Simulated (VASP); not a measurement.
# Zn5O3 (P-62m) in VASP: single point with PBE

Aim: the single point of Zn5O3 with PBE.

All numbers are computed with VASP 6.6.1; they aren't measurements. Logs are shortened: lines on timing, memory, paths and dates and some standing lists are left out, and cuts for length are marked.

## Step 1: The cell of the first run

Symmetry: P-62m, No. 189, hexagonal system. The conventional cell has a = 6.660 Å, b = 6.660 Å, c = 2.888 Å, α = 90.00°, β = 90.00°, γ = 120.00°. Zn (site symmetry -6) has 5 Zn at 2.65 to 2.89 Å and 6 O at 2.94 Å within 3.5 Å. Within 2.9 Å of Zn (site symmetry m2m) lie 4 O at 2.13 Å and 6 Zn at 2.61 to 2.89 Å. Within 3.0 Å of O (site symmetry m2m) lie 8 Zn at 2.13 to 2.94 Å and 4 O at 2.82 to 2.89 Å.

The cell was generated, and may not be a known phase.

## Step 2: Single point, PBE

Contents of INCAR:

```
ALGO = Normal ; EDIFF = 1E-6
ENCUT = 600 ; GGA = PE
GGA_COMPAT = F ; ISIF = 2
ISMEAR = 0 ; LASPH = T
LCHARG = F ; LREAL = F
LWAVE = F ; NBANDS = 49
NELM = 120 ; PREC = Accurate
SIGMA = 0.2
```

Contents of KPOINTS:

```
k-points
0
Gamma
  3 3 4
```

Contents of POSCAR:

```
Zn5O3
1.0
    6.6601642924      0.0000000000      0.0000000000
   -3.3300821462      5.7678714706      0.0000000000
    0.0000000000      0.0000000000      2.8880998903
Zn O
5 3
Direct
    0.6666666667      0.3333333333      0.5000000000
    0.3333333333      0.6666666667      0.5000000000
    0.0000000000      0.2263114529      0.5000000000
    0.2263114529      0.0000000000      0.5000000000
    0.7736885471      0.7736885471      0.5000000000
    0.0000000000      0.7552390085      0.0000000000
    0.2447609915      0.2447609915      0.0000000000
    0.7552390085      0.0000000000      0.0000000000
```

Potentials or basis: VASP PAW PBE potentials, release 64 (Zn, O).

Run with:

```bash
> cat potpaw_PBE.64/Zn/POTCAR potpaw_PBE.64/O/POTCAR > POTCAR
> mpirun -np 1 vasp_std > vasp.out
```

OUTCAR:

```text
EDIFF = 1E-6
   ENCUT = 600
   GGA = PE
   ISIF = 2
   ISMEAR = 0
   LASPH = T
   LREAL = F
   NELM = 120
   PREC = Accurate

 ion  position               nearest neighbor table
   1  0.667  0.333  0.500-   3 2.65   4 2.65   5 2.65
   2  0.333  0.667  0.500-   4 2.65   3 2.65   5 2.65
   3  0.000  0.226  0.500-   7 2.13   7 2.13   8 2.13   8 2.13   4 2.61   5 2.61   1 2.65   2 2.65

   4  0.226  0.000  0.500-   6 2.13   7 2.13   6 2.13   7 2.13   3 2.61   5 2.61   2 2.65   1 2.65

   5  0.774  0.774  0.500-   6 2.13   6 2.13   8 2.13   8 2.13   4 2.61   3 2.61   2 2.65   1 2.65

   6  0.000  0.755  0.000-   5 2.13   5 2.13   4 2.13   4 2.13
   7  0.245  0.245  0.000-   3 2.13   3 2.13   4 2.13   4 2.13
   8  0.755  0.000  0.000-   3 2.13   5 2.13   3 2.13   5 2.13

  LATTYP: Found a hexagonal cell.
 ALAT       =     6.6601642924
 C/A-ratio  =     0.4336379350

  Lattice vectors:

 A1 = (   6.6601642924,   0.0000000000,   0.0000000000)
 A2 = (  -3.3300821462,   5.7678714706,   0.0000000000)
 A3 = (   0.0000000000,   0.0000000000,   2.8880998903)

Analysis of symmetry for initial positions (statically):
=====================================================================
 Subroutine PRICEL returns:
 Original cell was already a primitive cell.

 Routine SETGRP: Setting up the symmetry group for a
 hexagonal supercell.

 Subroutine GETGRP returns: Found 12 space group operations
 (whereof 12 operations were pure point group operations)
 out of a pool of 24 trial point group operations.

The static configuration has the point symmetry D_3h.

Analysis of symmetry for dynamics (positions and initial velocities):
=====================================================================
 Subroutine PRICEL returns:
 Original cell was already a primitive cell.

 Routine SETGRP: Setting up the symmetry group for a
 hexagonal supercell.

 Subroutine GETGRP returns: Found 12 space group operations
 (whereof 12 operations were pure point group operations)
 out of a pool of 24 trial point group operations.

The dynamic configuration has the point symmetry D_3h.

 Subroutine INISYM returns: Found 12 space group operations
 (whereof 12 operations are pure point group operations),
 and found     1 'primitive' translations

----------------------------------------------------------------------------------------

                                     Primitive cell

  volume of cell :     110.9463

  direct lattice vectors                    reciprocal lattice vectors
     6.660164292  0.000000000  0.000000000     0.150146446  0.086687091  0.000000000
    -3.330082146  5.767871471  0.000000000     0.000000000  0.173374182  0.000000000
     0.000000000  0.000000000  2.888099890     0.000000000  0.000000000  0.346248412

  length of vectors
     6.660164292  6.660164292  2.888099890     0.173374182  0.173374182  0.346248412

  position of ions in fractional coordinates (direct lattice)
     0.666666667  0.333333333  0.500000000
     0.333333333  0.666666667  0.500000000
     0.000000000  0.226311453  0.500000000
     0.226311453  0.000000000  0.500000000
     0.773688547  0.773688547  0.500000000
     0.000000000  0.755239008  0.000000000
     0.244760992  0.244760992  0.000000000
     0.755239008  0.000000000  0.000000000

  ion indices of the primitive-cell ions
   primitive index   ion index
                 1           1
                 2           2
                 3           3
                 4           4
                 5           5
                 6           6
                 7           7
                 8           8

----------------------------------------------------------------------------------------

 KPOINTS: k-points

Automatic generation of k-mesh.
 Grid dimensions read from file:
 generate k-points for:    3    3    4

 Generating k-lattice:

  Cartesian coordinates                     Fractional coordinates (reciprocal lattice)
     0.050048815  0.028895697  0.000000000     0.333333333 -0.000000000  0.000000000
     0.000000000  0.057791394  0.000000000     0.000000000  0.333333333  0.000000000
     0.000000000  0.000000000  0.086562103     0.000000000  0.000000000  0.250000000

  Length of vectors
     0.057791394  0.057791394  0.086562103

  Shift w.r.t. Gamma in fractional coordinates (k-lattice)
     0.000000000  0.000000000  0.000000000

 Subroutine IBZKPT returns following result:
 ===========================================

 Found      9 irreducible k-points:

 Following reciprocal coordinates:
            Coordinates               Weight
  0.000000  0.000000  0.000000      1.000000
  0.333333 -0.000000  0.000000      6.000000
  0.333333  0.333333  0.000000      2.000000
  0.000000  0.000000  0.250000      2.000000
  0.333333 -0.000000  0.250000     12.000000
  0.333333  0.333333  0.250000      4.000000
  0.000000  0.000000  0.500000      1.000000
  0.333333 -0.000000  0.500000      6.000000
  0.333333  0.333333  0.500000      2.000000
   k-points           NKPTS =      9   k-points in BZ     NKDIM =      9   number of bands    NBANDS=     49
   number of dos      NEDOS =    301   number of ions     NIONS =      8
   total plane-waves  NPLWV =  69984
   dimension x,y,z NGX =    54 NGY =   54 NGZ =   24
   dimension x,y,z NGXF=   108 NGYF=  108 NGZF=   48
   ions per type =               5   3
   NGX,Y,Z   is equivalent  to a cutoff of  13.48, 13.48, 13.81 a.u.
   NGXF,Y,Z  is equivalent  to a cutoff of  26.96, 26.96, 27.63 a.u.
 SYSTEM =  unknown system
   PREC   = accura    normal or accurate (medium, high low for compatibility)
   ISTART =      0    job   : 0-new  1-cont  2-samecut
   ICHARG =      2    charge: 1-file 2-atom 10-const
   ISPIN  =      1    spin polarized calculation?
   LNONCOLLINEAR =      F non collinear calculations
   LSORBIT =      F    spin-orbit coupling
   LASPH  =      T    aspherical Exc in radial PAW
   ENCUT  =  600.0 eV  44.10 Ry    6.64 a.u.  13.30 13.30  5.77*2*pi/ulx,y,z
   NELM   =    120;   NELMIN=  2; NELMDL= -5     # of ELM steps
   EDIFF  = 0.1E-05   stopping-criterion for ELM
   LREAL  =      F    real-space projection
   EDIFFG = 0.1E-04   stopping-criterion for IOM
   NSW    =      0    number of steps for IOM
   IBRION =     -1    ionic relax: 0-MD 1-quasi-New 2-CG
   NFREE  =      0    steps in history (QN), initial steepest desc. (CG)
   ISIF   =      2    stress and relaxation
   ISYM   =      2    0-nonsym 1-usesym 2-fastsym
   POTIM  = 0.5000    time-step for ionic-motion
   TEBEG  =    0.0;   TEEND  =   0.0 temperature during run
   PSTRESS=    0.0 pullay stress
   NELECT =      78.0000    total number of electrons
   NUPDOWN=      -1.0000    fix difference up-down
   EMIN   =  10.00;   EMAX   =-10.00  energy-range for DOS
   EFERMI =   0.00;   METHOD = LEGACY
   ISMEAR =     0;   SIGMA  =   0.20  broadening in eV -4-tet -1-fermi 0-gaus
   EFERMI_NEDOS =   21; number of points for ismear=-14 and -15
   IALGO  =     38    algorithm
   IMIX   =      4    mixing-type and parameters
     AMIX     =   0.40;   BMIX     =  1.00
     AMIX_MAG =   1.60;   BMIX_MAG =  1.00
  volume/ion in A,a.u.               =      13.87        93.59
  Fermi-wavevector in a.u.,A,eV,Ry     =   1.455690  2.750855 28.831185  2.119032
  Thomas-Fermi vector in A             =   2.572695
   LORBIT       =      0    0 simple, 1 ext, 2 COOP (PROOUT), +10 PAW based schemes
   GGA     = PE    functional components
   LHFCALC =     F    Hartree Fock is set to
   AEXX    =    0.0000 exact exchange contribution
   IVDW    =     0    specifies the selected vdW correction
   LEPSILON=     F    determine dielectric tensor
   LRPA    =     F    only Hartree local field effects (RPA)
 non-spin polarized calculation
 Gauss-broadening in eV      SIGMA  =   0.20
  energy-cutoff  :      600.00
  volume of cell :      110.95
 maximum number of plane-waves:      3717
 NGX is ok and might be reduce to    54

 number of electron      77.9999954 magnetization

 Free energy of the ion-electron system (eV)
  ---------------------------------------------------
  ext. energy  EPLUGINS =         0.00000000
  ---------------------------------------------------
  free energy    TOTEN  =       -23.24569576 eV

  energy without entropy =      -23.22270295  energy(sigma->0) =      -23.23419936

 E-fermi :   1.6347     XC(G=0): -10.7738

 val. band max:        1.3424676952   @ k =   0.3333  -0.0000   0.2500
 cond. band min:       1.7014325184   @ k =   0.0000   0.0000   0.2500
 fundamental gap:      0.3589648232
 Fermi energy:         1.6346979494

 k-point     1 :       0.0000    0.0000    0.0000
  band No.  band energies     occupation
      1     -16.5950      2.00000
      2     -15.8757      2.00000
      3     -15.8757      2.00000
      4      -5.5373      2.00000
      5      -5.5114      2.00000
      6      -5.5114      2.00000
[... 41 lines left out ...]
     48      12.7497      0.00000
     49      12.7497      0.00000

 k-point     2 :       0.3333   -0.0000    0.0000
  band No.  band energies     occupation
      1     -16.5719      2.00000
      2     -15.8967      2.00000
      3     -15.8817      2.00000
      4      -5.6511      2.00000
      5      -5.6117      2.00000
      6      -5.5294      2.00000
[... 41 lines left out ...]
     48      11.5217      0.00000
     49      12.2418      0.00000

 k-point     3 :       0.3333    0.3333    0.0000
  band No.  band energies     occupation
      1     -16.5598      2.00000
      2     -15.8961      2.00000
      3     -15.8961      2.00000
      4      -5.6947      2.00000
      5      -5.6041      2.00000
      6      -5.6041      2.00000
[... 301 lines left out ...]
     48       8.1868      0.00000
     49       9.7392      0.00000

 k-point     9 :       0.3333    0.3333    0.5000
  band No.  band energies     occupation
      1     -15.8298      2.00000
      2     -15.4296      2.00000
      3     -15.4296      2.00000
      4      -5.8473      2.00000
      5      -5.5878      2.00000
      6      -5.5878      2.00000
[... 41 lines left out ...]
     48       9.0184      0.00000
     49       9.0184      0.00000

------------------------ aborting loop because EDIFF is reached ----------------------------------------

  FORCE on cell =-STRESS in cart. coord.  units (eV):
  Direction    XX          YY          ZZ          XY          YZ          ZX
  --------------------------------------------------------------------------------------
  -------------------------------------------------------------------------------------
  Total        0.3325228      0.3325228      0.3732652      0.0000000      0.0000000      0.0000000
  in kB        4.8019676      4.8019676      5.3903300      0.0000000      0.0000000      0.0000000
  external PRESSURE =       4.9980884 kB  Pullay stress =       0.0000000 kB

 VOLUME and BASIS-vectors are now :
 -----------------------------------------------------------------------------
  energy-cutoff  :      600.00
  volume of cell :      110.95
      direct lattice vectors                 reciprocal lattice vectors
     6.660164292  0.000000000  0.000000000     0.150146446  0.086687091  0.000000000
    -3.330082146  5.767871471  0.000000000     0.000000000  0.173374182  0.000000000
     0.000000000  0.000000000  2.888099890     0.000000000  0.000000000  0.346248412

 POSITION                                       TOTAL-FORCE (eV/Angst)
 -----------------------------------------------------------------------------------
      3.33008      1.92262      1.44405         0.000000      0.000000      0.000000
     -0.00000      3.84525      1.44405         0.000000      0.000000      0.000000
     -0.75364      1.30534      1.44405        -0.025550      0.044253     -0.000000
      1.50727      0.00000      1.44405         0.051099      0.000000      0.000000
      2.57645      4.46254      1.44405        -0.025550     -0.044253      0.000000
     -2.51501      4.35612      0.00000         0.022472     -0.038922      0.000000
      0.81507      1.41175      0.00000         0.022472      0.038922     -0.000000
      5.03002      0.00000      0.00000        -0.044943      0.000000     -0.000000
 -----------------------------------------------------------------------------------
    total drift:                                0.000001      0.000001     -0.000000

  FREE ENERGIE OF THE ION-ELECTRON SYSTEM (eV)
  ---------------------------------------------------
  free  energy   TOTEN  =       -23.2456957595 eV

  energy  without entropy=      -23.2227029512  energy(sigma->0) =      -23.23419936
```

It took 1.8 min on 1 thread of Intel Xeon 8481C, shared host; peak memory 0.26 GiB.

Results:

```yaml
Free_energy: -23.2457 eV
Pressure: 0.5 GPa
Largest_force: 0.051 eV/Å
Band_gap_on_the_k_mesh: zero (bands 39 and 40 overlap by 1.77 eV)
```

Forces in eV/Å, atoms in the order of the input:
```
Zn   0.000  0.000  0.000
Zn   0.000  0.000  0.000
Zn  -0.026  0.044  0.000
Zn   0.051  0.000  0.000
Zn  -0.026 -0.044  0.000
O    0.022 -0.039  0.000
O    0.022  0.039  0.000
O   -0.045  0.000  0.000
```

Caveat: the k points lie up to 0.54 Å⁻¹ apart, too coarse for converged energies and pressures of a metal.

The gap in the log of VASP goes by the Fermi energy; the results here count the filled bands.